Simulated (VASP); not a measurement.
# Gd (Pm-3m) in VASP: further runs

Gd is run at these levels: PBE; tasks: electric field gradients.

Everything below comes from runs of VASP 6.6.1. Logs are shortened: lines on timing, memory, paths and dates and some standing lists are left out, and cuts for length are marked.

## (1) The cell of the first run

It takes space group Pm-3m (No. 221, cubic). Conventional cell: a = 3.194 Å, b = 3.194 Å, c = 3.194 Å, α = 90.00°, β = 90.00°, γ = 90.00°. Gd (site symmetry m-3m) has 6 Gd at 3.19 Å within 4.2 Å.

This isn't the form of Gd at room conditions, which is hcp.

## (2) Electric field gradients, PBE, collinear spin, ferromagnetic start (32.59 Å³/atom)

Contents of INCAR:

```
PREC     = Accurate       # precision mode
ENCUT    = 520            # plane-wave cutoff, eV
EDIFF    = 1E-8           # SCF threshold, eV
ISMEAR   = -1             # smearing method
SIGMA    = 0.05           # smearing width, eV
LREAL    = F              # projectors in reciprocal space
LASPH    = T              # aspherical terms in the spheres
NELM     = 200            # most SCF steps
ALGO     = Normal         # electronic algorithm
ISIF     = 2              # what is computed and relaxed
LWAVE    = F              # write WAVECAR
LCHARG   = F              # write CHGCAR
ISPIN    = 2              # spin polarisation
MAGMOM   = 7              # initial moments
LORBIT   = 11             # projections on sites
LMAXMIX  = 6              # l up to which the mixer works
GGA      = PE             # functional
LEFG     = T            
NBANDS   = 19             # bands
GGA_COMPAT= F
```

Contents of KPOINTS:

```
Automatic mesh
0
Gamma
  10 10 10
```

Contents of POSCAR:

```
Gd
1.0
    3.1942133354      0.0000000000      0.0000000000
    0.0000000000      3.1942133354      0.0000000000
    0.0000000000      0.0000000000      3.1942133354
Gd
1
Direct
    0.0000000000      0.0000000000      0.0000000000
```

Potentials or basis: VASP PAW PBE potentials, release 64 (Gd).

Launch:

```console
$ cat potpaw_PBE.64/Gd/POTCAR > POTCAR
$ mpirun -np 1 vasp_std > vasp.out
```

OUTCAR:

```text
PREC = Accurate
   ENCUT = 520
   EDIFF = 1E-8
   ISMEAR = -1
   LREAL = F
   LASPH = T
   NELM = 200
   ISIF = 2
   ISPIN = 2
   LORBIT = 11
   GGA = PE

 ion  position               nearest neighbor table
   1  0.000  0.000  0.000-

  LATTYP: Found a simple cubic cell.
 ALAT       =     3.1942133354

  Lattice vectors:

 A1 = (   3.1942133354,   0.0000000000,   0.0000000000)
 A2 = (   0.0000000000,   3.1942133354,   0.0000000000)
 A3 = (   0.0000000000,   0.0000000000,   3.1942133354)

Analysis of symmetry for initial positions (statically):
=====================================================================
 Subroutine PRICEL returns:
 Original cell was already a primitive cell.

 Routine SETGRP: Setting up the symmetry group for a
 simple cubic supercell.

 Subroutine GETGRP returns: Found 48 space group operations
 (whereof 48 operations were pure point group operations)
 out of a pool of 48 trial point group operations.

The static configuration has the point symmetry O_h .

Analysis of symmetry for dynamics (positions and initial velocities):
=====================================================================
 Subroutine PRICEL returns:
 Original cell was already a primitive cell.

 Routine SETGRP: Setting up the symmetry group for a
 simple cubic supercell.

 Subroutine GETGRP returns: Found 48 space group operations
 (whereof 48 operations were pure point group operations)
 out of a pool of 48 trial point group operations.

The dynamic configuration has the point symmetry O_h .

Analysis of structural, dynamic, and magnetic symmetry:
=====================================================================
 Subroutine PRICEL returns:
 Original cell was already a primitive cell.

 Routine SETGRP: Setting up the symmetry group for a
 simple cubic supercell.

 Subroutine GETGRP returns: Found 48 space group operations
 (whereof 48 operations were pure point group operations)
 out of a pool of 48 trial point group operations.

The overall configuration has the point symmetry O_h .

 Subroutine INISYM returns: Found 48 space group operations
 (whereof 48 operations are pure point group operations),
 and found     1 'primitive' translations

----------------------------------------------------------------------------------------

                                     Primitive cell

  volume of cell :      32.5906

  direct lattice vectors                    reciprocal lattice vectors
     3.194213335  0.000000000  0.000000000     0.313066128  0.000000000  0.000000000
     0.000000000  3.194213335  0.000000000     0.000000000  0.313066128  0.000000000
     0.000000000  0.000000000  3.194213335     0.000000000  0.000000000  0.313066128

  length of vectors
     3.194213335  3.194213335  3.194213335     0.313066128  0.313066128  0.313066128

  position of ions in fractional coordinates (direct lattice)
     0.000000000  0.000000000  0.000000000

  ion indices of the primitive-cell ions
   primitive index   ion index
                 1           1

----------------------------------------------------------------------------------------

 KPOINTS: Automatic mesh

Automatic generation of k-mesh.
 Grid dimensions read from file:
 generate k-points for:   10   10   10

 Generating k-lattice:

  Cartesian coordinates                     Fractional coordinates (reciprocal lattice)
     0.031306613  0.000000000  0.000000000     0.100000000  0.000000000  0.000000000
     0.000000000  0.031306613  0.000000000     0.000000000  0.100000000  0.000000000
     0.000000000  0.000000000  0.031306613     0.000000000  0.000000000  0.100000000

  Length of vectors
[... 38 lines left out ...]
   number of dos      NEDOS =    301   number of ions     NIONS =      1
   total plane-waves  NPLWV =  13824
   dimension x,y,z NGX =    24 NGY =   24 NGZ =   24
   dimension x,y,z NGXF=    48 NGYF=   48 NGZF=   48
   ions per type =               1
   NGX,Y,Z   is equivalent  to a cutoff of  12.49, 12.49, 12.49 a.u.
   NGXF,Y,Z  is equivalent  to a cutoff of  24.98, 24.98, 24.98 a.u.
 SYSTEM =  unknown system
   PREC   = accura    normal or accurate (medium, high low for compatibility)
   ISTART =      0    job   : 0-new  1-cont  2-samecut
   ICHARG =      2    charge: 1-file 2-atom 10-const
   ISPIN  =      2    spin polarized calculation?
   LNONCOLLINEAR =      F non collinear calculations
   LSORBIT =      F    spin-orbit coupling
   LASPH  =      T    aspherical Exc in radial PAW
   ENCUT  =  520.0 eV  38.22 Ry    6.18 a.u.   5.94  5.94  5.94*2*pi/ulx,y,z
   NELM   =    200;   NELMIN=  2; NELMDL= -5     # of ELM steps
   EDIFF  = 0.1E-07   stopping-criterion for ELM
   LREAL  =      F    real-space projection
   EDIFFG = 0.1E-06   stopping-criterion for IOM
   NSW    =      0    number of steps for IOM
   IBRION =     -1    ionic relax: 0-MD 1-quasi-New 2-CG
   NFREE  =      0    steps in history (QN), initial steepest desc. (CG)
   ISIF   =      2    stress and relaxation
   ISYM   =      2    0-nonsym 1-usesym 2-fastsym
   POTIM  = 0.5000    time-step for ionic-motion
   TEBEG  =    0.0;   TEEND  =   0.0 temperature during run
   PSTRESS=    0.0 pullay stress
   NELECT =      18.0000    total number of electrons
   NUPDOWN=      -1.0000    fix difference up-down
   EMIN   =  10.00;   EMAX   =-10.00  energy-range for DOS
   EFERMI =   0.00;   METHOD = LEGACY
   ISMEAR =    -1;   SIGMA  =   0.05  broadening in eV -4-tet -1-fermi 0-gaus
   EFERMI_NEDOS =   21; number of points for ismear=-14 and -15
   IALGO  =     38    algorithm
   IMIX   =      4    mixing-type and parameters
     AMIX     =   0.40;   BMIX     =  1.00
     AMIX_MAG =   1.60;   BMIX_MAG =  1.00
  volume/ion in A,a.u.               =      32.59       219.93
  Fermi-wavevector in a.u.,A,eV,Ry     =   1.343183  2.538247 24.546811  1.804140
  Thomas-Fermi vector in A             =   2.471277
   LORBIT       =     11    0 simple, 1 ext, 2 COOP (PROOUT), +10 PAW based schemes
   GGA     = PE    functional components
   LHFCALC =     F    Hartree Fock is set to
   AEXX    =    0.0000 exact exchange contribution
   IVDW    =     0    specifies the selected vdW correction
   LEPSILON=     F    determine dielectric tensor
   LRPA    =     F    only Hartree local field effects (RPA)
 spin polarized calculation
  energy-cutoff  :      520.00
  volume of cell :       32.59
 maximum number of plane-waves:       912
 NGX is ok and might be reduce to    24
   NGX = 11   NGY = 11   NGZ = 11

 number of electron      17.9999987 magnetization       7.8718555

 Free energy of the ion-electron system (eV)
  ---------------------------------------------------
  ext. energy  EPLUGINS =         0.00000000
  ---------------------------------------------------
  free energy    TOTEN  =       -11.09547818 eV

  energy without entropy =      -11.08414224  energy(sigma->0) =      -11.08981021

 E-fermi :   2.9121     XC(G=0):  -9.9646

 val. band max:        2.9005360391   @ k =   0.5000   0.2000   0.0000
 cond. band min:       2.9163966453   @ k =   0.4000   0.3000   0.3000
 fundamental gap:      0.0158606062
 Fermi energy:         2.9120839181

 spin component 1

 k-point     1 :       0.0000    0.0000    0.0000
  band No.  band energies     occupation
      1     -42.5445      1.00000
      2     -19.4233      1.00000
      3     -19.4233      1.00000
      4     -19.4233      1.00000
      5      -2.0645      1.00000
      6      -2.0645      1.00000
[... 517 lines left out ...]
     18      11.4662      0.00000
     19      15.3155      0.00000

 [... further k-points ...]

 spin component 2

 k-point     1 :       0.0000    0.0000    0.0000
  band No.  band energies     occupation
      1     -39.2227      1.00000
      2     -16.8974      1.00000
      3     -16.8974      1.00000
      4     -16.8974      1.00000
      5      -0.9634      1.00000
      6       3.1449      0.00940
[... 517 lines left out ...]
     18      12.7403      0.00000
     19      16.4485      0.00000

 [... further k-points ...]
[... 5 lines left out ...]
  --------------------------------------------------------------------------------------
  -------------------------------------------------------------------------------------
  Total        0.3565464      0.3565464      0.3565464      0.0000000     -0.0000000      0.0000000
  in kB       17.5281012     17.5281012     17.5281012      0.0000000     -0.0000000      0.0000000
  external PRESSURE =      17.5281012 kB  Pullay stress =       0.0000000 kB

 VOLUME and BASIS-vectors are now :
 -----------------------------------------------------------------------------
  energy-cutoff  :      520.00
  volume of cell :       32.59
      direct lattice vectors                 reciprocal lattice vectors
     3.194213335  0.000000000  0.000000000     0.313066128  0.000000000  0.000000000
     0.000000000  3.194213335  0.000000000     0.000000000  0.313066128  0.000000000
     0.000000000  0.000000000  3.194213335     0.000000000  0.000000000  0.313066128

 POSITION                                       TOTAL-FORCE (eV/Angst)
 -----------------------------------------------------------------------------------
      0.00000      0.00000      0.00000         0.000000      0.000000      0.000000
 -----------------------------------------------------------------------------------
    total drift:                               -0.000000      0.000000     -0.000000

  FREE ENERGIE OF THE ION-ELECTRON SYSTEM (eV)
  ---------------------------------------------------
  free  energy   TOTEN  =       -11.0954781825 eV

  energy  without entropy=      -11.0841422361  energy(sigma->0) =      -11.08981021

 Electric field gradients (V/A^2)
---------------------------------------------------------------------
 ion       V_xx      V_yy      V_zz      V_xy      V_xz      V_yz
---------------------------------------------------------------------
   1      -0.000     0.000    -0.000    -0.000    -0.000    -0.000
---------------------------------------------------------------------

 Electric field gradients after diagonalization (V/A^2)
 (convention: |V_zz| > |V_xx| > |V_yy|)
----------------------------------------------------------------------
 ion       V_xx      V_yy      V_zz     asymmetry (V_yy - V_xx)/ V_zz
----------------------------------------------------------------------
   1      -0.000     0.000    -0.000      -0.751
----------------------------------------------------------------------

           NMR quadrupolar parameters

 Cq : quadrupolar parameter    Cq=e*Q*V_zz/h
 eta: asymmetry parameters     (V_yy - V_xx)/ V_zz
 Q  : nuclear electric quadrupole moment in mb (millibarn)
----------------------------------------------------------------------
 ion       Cq(MHz)       eta       Q (mb)
----------------------------------------------------------------------
   1      -0.000      -0.751       1.000
----------------------------------------------------------------------

 total charge

# of ion       s       p       d       f       tot
--------------------------------------------------
    1        2.073   5.541   0.703   6.976  15.293

 magnetization (x)

# of ion       s       p       d       f       tot
--------------------------------------------------
    1        0.026  -0.070   0.392   6.815   7.162
```

Wall time 2.5 min (1 thread of Oxide Virtual Turin-like, shared host); peak memory 0.16 GiB.

What came out:

| Quantity | Value |
| --- | --- |
| Free energy | -11.0955 eV |
| Pressure | 1.8 GPa |
| Net moment | 7.87 μB per cell |
| Site moments | Gd +7.16 μB |
| Largest electric field gradient by atom | under 0.05 V/Å² on every atom |
| Valence electrons inside the program's atomic spheres | Gd 15.29 |

Caveat: spin-orbit coupling is left out, which moves the levels of the heavy elements; semilocal functionals describe open f shells poorly, which spoils levels, moments and volumes. The state reached can hang on the start; a lower one may exist.

## (3) Electric field gradients, PBE, collinear spin, ferromagnetic start (32.59 Å³/atom)

Contents of INCAR:

```
SYSTEM = Gd
PREC = Accurate
ENCUT = 520
EDIFF = 1E-8
ISMEAR = -1
SIGMA = 0.05
LREAL = .False.
LASPH = .True.
NELM = 200
ALGO = Normal
ISIF = 2
LWAVE = .False.
LCHARG = .False.
ISPIN = 2
MAGMOM = 7
LORBIT = 11
LMAXMIX = 6
GGA = PE
LEFG = .True.
NBANDS = 19
GGA_COMPAT = .False.
```

Contents of KPOINTS:

```
Automatic mesh
0
Gamma
  10 10 10
  0 0 0
```

POSCAR is that of step 2.

Potentials or basis: VASP PAW PBE potentials, release 64 (Gd).

Launch:

```console
$ cat potpaw_PBE.64/Gd/POTCAR > POTCAR
$ mpirun -np 1 vasp_std > vasp.out
```

OUTCAR:

```text
SYSTEM = Gd
   PREC = Accurate
   ENCUT = 520
   EDIFF = 1E-8
   ISMEAR = -1
   LREAL = .False.
   LASPH = .True.
   NELM = 200
   ISIF = 2
   ISPIN = 2
   LORBIT = 11
   GGA = PE

 ion  position               nearest neighbor table
   1  0.000  0.000  0.000-

  LATTYP: Found a simple cubic cell.
 ALAT       =     3.1942133354

  Lattice vectors:

 A1 = (   3.1942133354,   0.0000000000,   0.0000000000)
 A2 = (   0.0000000000,   3.1942133354,   0.0000000000)
 A3 = (   0.0000000000,   0.0000000000,   3.1942133354)

Analysis of symmetry for initial positions (statically):
=====================================================================
 Subroutine PRICEL returns:
 Original cell was already a primitive cell.

 Routine SETGRP: Setting up the symmetry group for a
 simple cubic supercell.

 Subroutine GETGRP returns: Found 48 space group operations
 (whereof 48 operations were pure point group operations)
 out of a pool of 48 trial point group operations.

The static configuration has the point symmetry O_h .

Analysis of symmetry for dynamics (positions and initial velocities):
=====================================================================
 Subroutine PRICEL returns:
 Original cell was already a primitive cell.

 Routine SETGRP: Setting up the symmetry group for a
 simple cubic supercell.

 Subroutine GETGRP returns: Found 48 space group operations
 (whereof 48 operations were pure point group operations)
 out of a pool of 48 trial point group operations.

The dynamic configuration has the point symmetry O_h .

Analysis of structural, dynamic, and magnetic symmetry:
[... 694 lines left out ...]
 [... further k-points ...]

 spin component 2

 k-point     1 :       0.0000    0.0000    0.0000
  band No.  band energies     occupation
      1     -39.2227      1.00000
      2     -16.8974      1.00000
      3     -16.8974      1.00000
      4     -16.8974      1.00000
      5      -0.9634      1.00000
      6       3.1449      0.00940
[... 517 lines left out ...]
     18      12.7403      0.00000
     19      16.4485      0.00000

 [... further k-points ...]
[... 5 lines left out ...]
  --------------------------------------------------------------------------------------
  -------------------------------------------------------------------------------------
  Total        0.3565464      0.3565464      0.3565464      0.0000000     -0.0000000      0.0000000
  in kB       17.5281012     17.5281012     17.5281012      0.0000000     -0.0000000      0.0000000
  external PRESSURE =      17.5281012 kB  Pullay stress =       0.0000000 kB

 VOLUME and BASIS-vectors are now :
 -----------------------------------------------------------------------------
  energy-cutoff  :      520.00
  volume of cell :       32.59
      direct lattice vectors                 reciprocal lattice vectors
     3.194213335  0.000000000  0.000000000     0.313066128  0.000000000  0.000000000
     0.000000000  3.194213335  0.000000000     0.000000000  0.313066128  0.000000000
     0.000000000  0.000000000  3.194213335     0.000000000  0.000000000  0.313066128

 POSITION                                       TOTAL-FORCE (eV/Angst)
 -----------------------------------------------------------------------------------
      0.00000      0.00000      0.00000         0.000000      0.000000      0.000000
 -----------------------------------------------------------------------------------
    total drift:                               -0.000000      0.000000     -0.000000

  FREE ENERGIE OF THE ION-ELECTRON SYSTEM (eV)
  ---------------------------------------------------
  free  energy   TOTEN  =       -11.0954781825 eV

  energy  without entropy=      -11.0841422361  energy(sigma->0) =      -11.08981021

 Electric field gradients (V/A^2)
---------------------------------------------------------------------
 ion       V_xx      V_yy      V_zz      V_xy      V_xz      V_yz
---------------------------------------------------------------------
   1      -0.000     0.000    -0.000    -0.000    -0.000    -0.000
---------------------------------------------------------------------

 Electric field gradients after diagonalization (V/A^2)
 (convention: |V_zz| > |V_xx| > |V_yy|)
----------------------------------------------------------------------
 ion       V_xx      V_yy      V_zz     asymmetry (V_yy - V_xx)/ V_zz
----------------------------------------------------------------------
   1      -0.000     0.000    -0.000      -0.751
----------------------------------------------------------------------

           NMR quadrupolar parameters

 Cq : quadrupolar parameter    Cq=e*Q*V_zz/h
 eta: asymmetry parameters     (V_yy - V_xx)/ V_zz
 Q  : nuclear electric quadrupole moment in mb (millibarn)
----------------------------------------------------------------------
 ion       Cq(MHz)       eta       Q (mb)
----------------------------------------------------------------------
   1      -0.000      -0.751       1.000
----------------------------------------------------------------------

 total charge

# of ion       s       p       d       f       tot
--------------------------------------------------
    1        2.073   5.541   0.703   6.976  15.293

 magnetization (x)

# of ion       s       p       d       f       tot
--------------------------------------------------
    1        0.026  -0.070   0.392   6.815   7.162
```

It took 2.5 min on 1 thread of Oxide Virtual Turin-like, shared host; peak memory 0.16 GiB.

Results:

* Free energy: -11.0955 eV
* Pressure: 1.8 GPa
* Net moment: 7.87 μB per cell
* Site moments: Gd +7.16 μB
* Largest electric field gradient by atom: under 0.05 V/Å² on every atom
* Valence electrons inside the program's atomic spheres: Gd 15.29

Caveat: spin-orbit coupling is left out, which moves the levels of the heavy elements; semilocal functionals describe open f shells poorly, which spoils levels, moments and volumes. The state reached can hang on the start; a lower one may exist.

[end of part 1 of 2]
